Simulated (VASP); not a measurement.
# Cs3InO2 (I4/mmm) in VASP: single point with PBE

Aim: the single point of Cs3InO2 with PBE.

Program: VASP 6.6.1. These are calculated values, not measurements. Logs are shortened: lines on timing, memory, paths and dates and some standing lists are left out, and cuts for length are marked.

## Step 1: The cell of the first run

Symmetry: I4/mmm, No. 139, tetragonal system. Conventional cell: a = 7.952 Å, b = 7.952 Å, c = 9.705 Å, α = 90.00°, β = 90.00°, γ = 90.00°. Cs (site symmetry mmm) has 2 O at 2.43 Å within 3.2 Å. Within 5.2 Å of Cs (site symmetry 4/mmm) lie 4 Cs at 3.98 Å and 8 O at 4.66 Å and 2 In at 4.85 Å. In (site symmetry 4/mmm) has 6 Cs at 3.98 to 4.85 Å and 8 O at 4.66 Å within 5.2 Å. O (site symmetry -4m2) has 2 Cs at 2.43 Å within 3.2 Å.

The cell was generated, and may not be a known phase.

## Step 2: Single point, PBE

Input file INCAR:

```
SYSTEM = Cs3InO2
PREC     = Accurate       ! precision mode
ENCUT    = 600            ! plane-wave cutoff, eV
EDIFF    = 1E-6           ! SCF threshold, eV
ISMEAR   = 0              ! smearing method
SIGMA    = 0.15           ! smearing width, eV
LREAL    = .FALSE.        ! projectors in reciprocal space
LASPH    = .TRUE.         ! aspherical terms in the spheres
NELM     = 120            ! most SCF steps
ALGO     = Normal         ! electronic algorithm
ISIF     = 2              ! what is computed and relaxed
LWAVE    = .FALSE.        ! write WAVECAR
LCHARG   = .TRUE.         ! write CHGCAR
GGA      = PE             ! functional
LELF     = .TRUE.         ! ELF
LVHAR    = .TRUE.       
NBANDS   = 35             ! bands
GGA_COMPAT= .FALSE.
```

Input file KPOINTS:

```
Automatic mesh
0
G
  3 3 3
  0 0 0
```

Input file POSCAR:

```
Cs3InO2
1.0
   -3.9758873671      3.9758873671      4.8526183473
    3.9758873671     -3.9758873671      4.8526183473
    3.9758873671      3.9758873671     -4.8526183473
Cs In O
3 1 2
Direct
    0.5000000000      0.0000000000      0.5000000000
    0.0000000000      0.5000000000      0.5000000000
    0.5000000000      0.5000000000      0.0000000000
    0.0000000000      0.0000000000      0.0000000000
    0.7500000000      0.2500000000      0.5000000000
    0.2500000000      0.7500000000      0.5000000000
```

Potentials or basis: VASP PAW PBE potentials, release 64 (Cs_sv, In_d, O).

On the command line:

```bash
$ cat potpaw_PBE.64/Cs_sv/POTCAR potpaw_PBE.64/In_d/POTCAR potpaw_PBE.64/O/POTCAR > POTCAR
$ mpirun -np 1 vasp_std > vasp.out
```

OUTCAR:

```text
SYSTEM = Cs3InO2
   PREC = Accurate
   ENCUT = 600
   EDIFF = 1E-6
   ISMEAR = 0
   LREAL = .FALSE.
   LASPH = .TRUE.
   NELM = 120
   ISIF = 2
   GGA = PE

 ion  position               nearest neighbor table
   1  0.500  0.000  0.500-   5 2.43   6 2.43
   2  0.000  0.500  0.500-   5 2.43   6 2.43
   3  0.500  0.500  0.000-
   4  0.000  0.000  0.000-
   5  0.750  0.250  0.500-   1 2.43   2 2.43
   6  0.250  0.750  0.500-   1 2.43   2 2.43

  LATTYP: Found a body centered tetragonal cell.
 ALAT       =     7.9517747342
 C/A-ratio  =     1.2205120264

  Lattice vectors:

 A1 = (  -3.9758873671,   3.9758873671,   4.8526183473)
 A2 = (   3.9758873671,  -3.9758873671,   4.8526183473)
 A3 = (   3.9758873671,   3.9758873671,  -4.8526183473)

Analysis of symmetry for initial positions (statically):
=====================================================================
 Subroutine PRICEL returns:
 Original cell was already a primitive cell.

 Routine SETGRP: Setting up the symmetry group for a
 body centered tetragonal supercell.

 Subroutine GETGRP returns: Found 16 space group operations
 (whereof 16 operations were pure point group operations)
 out of a pool of 16 trial point group operations.

The static configuration has the point symmetry D_4h.

Analysis of symmetry for dynamics (positions and initial velocities):
=====================================================================
 Subroutine PRICEL returns:
 Original cell was already a primitive cell.

 Routine SETGRP: Setting up the symmetry group for a
 body centered tetragonal supercell.

 Subroutine GETGRP returns: Found 16 space group operations
 (whereof 16 operations were pure point group operations)
 out of a pool of 16 trial point group operations.

The dynamic configuration has the point symmetry D_4h.

 Subroutine INISYM returns: Found 16 space group operations
 (whereof 16 operations are pure point group operations),
 and found     1 'primitive' translations

----------------------------------------------------------------------------------------

                                     Primitive cell

  volume of cell :     306.8346

  direct lattice vectors                    reciprocal lattice vectors
    -3.975887367  3.975887367  4.852618347     0.000000000  0.125758090  0.103037157
     3.975887367 -3.975887367  4.852618347     0.125758090  0.000000000  0.103037157
     3.975887367  3.975887367 -4.852618347     0.125758090  0.125758090  0.000000000

  length of vectors
     7.427197691  7.427197691  7.427197691     0.162578452  0.162578452  0.177848796

  position of ions in fractional coordinates (direct lattice)
     0.500000000  0.000000000  0.500000000
     0.000000000  0.500000000  0.500000000
     0.500000000  0.500000000  0.000000000
     0.000000000  0.000000000  0.000000000
     0.750000000  0.250000000  0.500000000
     0.250000000  0.750000000  0.500000000

  ion indices of the primitive-cell ions
   primitive index   ion index
                 1           1
                 2           2
                 3           3
                 4           4
                 5           5
                 6           6

----------------------------------------------------------------------------------------

 KPOINTS: Automatic mesh

Automatic generation of k-mesh.
 Grid dimensions read from file:
 generate k-points for:    3    3    3

 Generating k-lattice:

  Cartesian coordinates                     Fractional coordinates (reciprocal lattice)
     0.000000000  0.041919363  0.034345719     0.333333333 -0.000000000  0.000000000
     0.041919363  0.000000000  0.034345719    -0.000000000  0.333333333  0.000000000
     0.041919363  0.041919363  0.000000000     0.000000000  0.000000000  0.333333333

  Length of vectors
     0.054192817  0.054192817  0.059282932

  Shift w.r.t. Gamma in fractional coordinates (k-lattice)
     0.000000000  0.000000000  0.000000000

 Subroutine IBZKPT returns following result:
 ===========================================

 Found      6 irreducible k-points:

 Following reciprocal coordinates:
            Coordinates               Weight
  0.000000  0.000000  0.000000      1.000000
  0.333333  0.000000 -0.000000      8.000000
  0.333333  0.333333  0.000000      8.000000
 -0.333333  0.333333  0.000000      4.000000
 -0.333333  0.333333  0.333333      4.000000
 -0.333333 -0.333333  0.333333      2.000000
   k-points           NKPTS =      6   k-points in BZ     NKDIM =      6   number of bands    NBANDS=     35
   number of dos      NEDOS =    301   number of ions     NIONS =      6
   total plane-waves  NPLWV = 216000
   dimension x,y,z NGX =    60 NGY =   60 NGZ =   60
   dimension x,y,z NGXF=   120 NGYF=  120 NGZF=  120
   ions per type =               3   1   2
   NGX,Y,Z   is equivalent  to a cutoff of  13.43, 13.43, 13.43 a.u.
   NGXF,Y,Z  is equivalent  to a cutoff of  26.86, 26.86, 26.86 a.u.
 SYSTEM =  Cs3InO2
   PREC   = accura    normal or accurate (medium, high low for compatibility)
   ISTART =      0    job   : 0-new  1-cont  2-samecut
   ICHARG =      2    charge: 1-file 2-atom 10-const
   ISPIN  =      1    spin polarized calculation?
   LNONCOLLINEAR =      F non collinear calculations
   LSORBIT =      F    spin-orbit coupling
   LASPH  =      T    aspherical Exc in radial PAW
   ENCUT  =  600.0 eV  44.10 Ry    6.64 a.u.  14.83 14.83 14.83*2*pi/ulx,y,z
   NELM   =    120;   NELMIN=  2; NELMDL= -5     # of ELM steps
   EDIFF  = 0.1E-05   stopping-criterion for ELM
   LREAL  =      F    real-space projection
   EDIFFG = 0.1E-04   stopping-criterion for IOM
   NSW    =      0    number of steps for IOM
   IBRION =     -1    ionic relax: 0-MD 1-quasi-New 2-CG
   NFREE  =      0    steps in history (QN), initial steepest desc. (CG)
   ISIF   =      2    stress and relaxation
   ISYM   =      2    0-nonsym 1-usesym 2-fastsym
   POTIM  = 0.5000    time-step for ionic-motion
   TEBEG  =    0.0;   TEEND  =   0.0 temperature during run
   PSTRESS=    0.0 pullay stress
   NELECT =      52.0000    total number of electrons
   NUPDOWN=      -1.0000    fix difference up-down
   EMIN   =  10.00;   EMAX   =-10.00  energy-range for DOS
   EFERMI =   0.00;   METHOD = LEGACY
   ISMEAR =     0;   SIGMA  =   0.15  broadening in eV -4-tet -1-fermi 0-gaus
   EFERMI_NEDOS =   21; number of points for ismear=-14 and -15
   IALGO  =     38    algorithm
   IMIX   =      4    mixing-type and parameters
     AMIX     =   0.40;   BMIX     =  1.00
     AMIX_MAG =   1.60;   BMIX_MAG =  1.00
  volume/ion in A,a.u.               =      51.14       345.10
  Fermi-wavevector in a.u.,A,eV,Ry     =   0.905958  1.712012 11.167106  0.820759
  Thomas-Fermi vector in A             =   2.029588
   LORBIT       =      0    0 simple, 1 ext, 2 COOP (PROOUT), +10 PAW based schemes
   GGA     = PE    functional components
   LHFCALC =     F    Hartree Fock is set to
   AEXX    =    0.0000 exact exchange contribution
   IVDW    =     0    specifies the selected vdW correction
   LEPSILON=     F    determine dielectric tensor
   LRPA    =     F    only Hartree local field effects (RPA)
 non-spin polarized calculation
 Gauss-broadening in eV      SIGMA  =   0.15
  energy-cutoff  :      600.00
  volume of cell :      306.83
 maximum number of plane-waves:     10280
   NGX = 29   NGY = 29   NGZ = 29

 number of electron      52.0000001 magnetization

 Free energy of the ion-electron system (eV)
  ---------------------------------------------------
  ext. energy  EPLUGINS =         0.00000000
  ---------------------------------------------------
  free energy    TOTEN  =       -14.90188111 eV

  energy without entropy =      -14.74766234  energy(sigma->0) =      -14.82477173

 E-fermi :   0.8247     XC(G=0):  -6.4192

 val. band max:        0.8188270424   @ k =   0.3333   0.3333   0.0000
 cond. band min:       0.8286164110   @ k =  -0.3333  -0.3333   0.3333
 fundamental gap:      0.0097893686
 Fermi energy:         0.8247255785

 k-point     1 :       0.0000    0.0000    0.0000
  band No.  band energies     occupation
      1     -23.4752      2.00000
      2     -20.9563      2.00000
      3     -20.8410      2.00000
      4     -15.5164      2.00000
      5     -14.8862      2.00000
      6     -14.7777      2.00000
[... 27 lines left out ...]
     34       3.4342      0.00000
     35       3.4914      0.00000

 k-point     2 :       0.3333    0.0000   -0.0000
  band No.  band energies     occupation
      1     -23.4748      2.00000
      2     -20.9291      2.00000
      3     -20.8715      2.00000
      4     -15.3710      2.00000
      5     -15.0574      2.00000
      6     -14.7785      2.00000
[... 27 lines left out ...]
     34       3.7196      0.00000
     35       4.2031      0.00000

 k-point     3 :       0.3333    0.3333    0.0000
  band No.  band energies     occupation
      1     -23.4743      2.00000
      2     -20.9294      2.00000
      3     -20.8725      2.00000
      4     -15.3717      2.00000
      5     -15.0568      2.00000
      6     -14.7789      2.00000
[... 27 lines left out ...]
     34       3.9411      0.00000
     35       4.0164      0.00000

 k-point     4 :      -0.3333    0.3333    0.0000
  band No.  band energies     occupation
      1     -23.4744      2.00000
      2     -20.9572      2.00000
      3     -20.8426      2.00000
      4     -15.5172      2.00000
      5     -14.8854      2.00000
      6     -14.7787      2.00000
[... 27 lines left out ...]
     34       3.8044      0.00000
     35       3.8424      0.00000

 k-point     5 :      -0.3333    0.3333    0.3333
  band No.  band energies     occupation
      1     -23.4747      2.00000
      2     -20.9562      2.00000
      3     -20.8423      2.00000
      4     -15.5179      2.00000
      5     -14.8850      2.00000
      6     -14.7786      2.00000
[... 27 lines left out ...]
     34       3.7304      0.00000
     35       3.7817      0.00000

 k-point     6 :      -0.3333   -0.3333    0.3333
  band No.  band energies     occupation
      1     -23.4752      2.00000
      2     -20.9278      2.00000
      3     -20.8716      2.00000
      4     -15.3723      2.00000
      5     -15.0564      2.00000
      6     -14.7784      2.00000
[... 27 lines left out ...]
     34       3.8360      0.00000
     35       4.2040      0.00000

------------------------ aborting loop because EDIFF is reached ----------------------------------------

  FORCE on cell =-STRESS in cart. coord.  units (eV):
  Direction    XX          YY          ZZ          XY          YZ          ZX
  --------------------------------------------------------------------------------------
  -------------------------------------------------------------------------------------
  Total        0.3431712      0.3431712      0.5540394      0.0000000     -0.0000000      0.0000000
  in kB        1.7919141      1.7919141      2.8929900      0.0000000     -0.0000000      0.0000000
  external PRESSURE =       2.1589394 kB  Pullay stress =       0.0000000 kB

 VOLUME and BASIS-vectors are now :
 -----------------------------------------------------------------------------
  energy-cutoff  :      600.00
  volume of cell :      306.83
      direct lattice vectors                 reciprocal lattice vectors
    -3.975887367  3.975887367  4.852618347     0.000000000  0.125758090  0.103037157
     3.975887367 -3.975887367  4.852618347     0.125758090  0.000000000  0.103037157
     3.975887367  3.975887367 -4.852618347     0.125758090  0.125758090  0.000000000

 POSITION                                       TOTAL-FORCE (eV/Angst)
 -----------------------------------------------------------------------------------
      0.00000      3.97589      0.00000        -0.000000     -0.000000     -0.000000
      3.97589      0.00000      0.00000        -0.000000     -0.000000     -0.000000
      0.00000      0.00000      4.85262        -0.000000     -0.000000     -0.000000
      0.00000      0.00000      0.00000        -0.000000     -0.000000     -0.000000
      0.00000      3.97589      2.42631        -0.000000      0.000000     -0.000000
      3.97589      0.00000      2.42631         0.000000     -0.000000      0.000000
 -----------------------------------------------------------------------------------
    total drift:                               -0.000000     -0.000000      0.000000

  FREE ENERGIE OF THE ION-ELECTRON SYSTEM (eV)
  ---------------------------------------------------
  free  energy   TOTEN  =       -14.9018811133 eV

  energy  without entropy=      -14.7476623369  energy(sigma->0) =      -14.82477173
```

It took 2.7 min on 1 thread of Intel Xeon 8481C, shared host; peak memory 0.55 GiB.

What came out:

| Quantity | Value |
| --- | --- |
| Free energy | -14.9019 eV |
| Pressure | 0.2 GPa |
| Band gap on the k mesh | zero (bands 26 and 27 overlap by 0.51 eV) |

Caveat: spin-orbit coupling is left out, which moves the levels of the heavy elements.
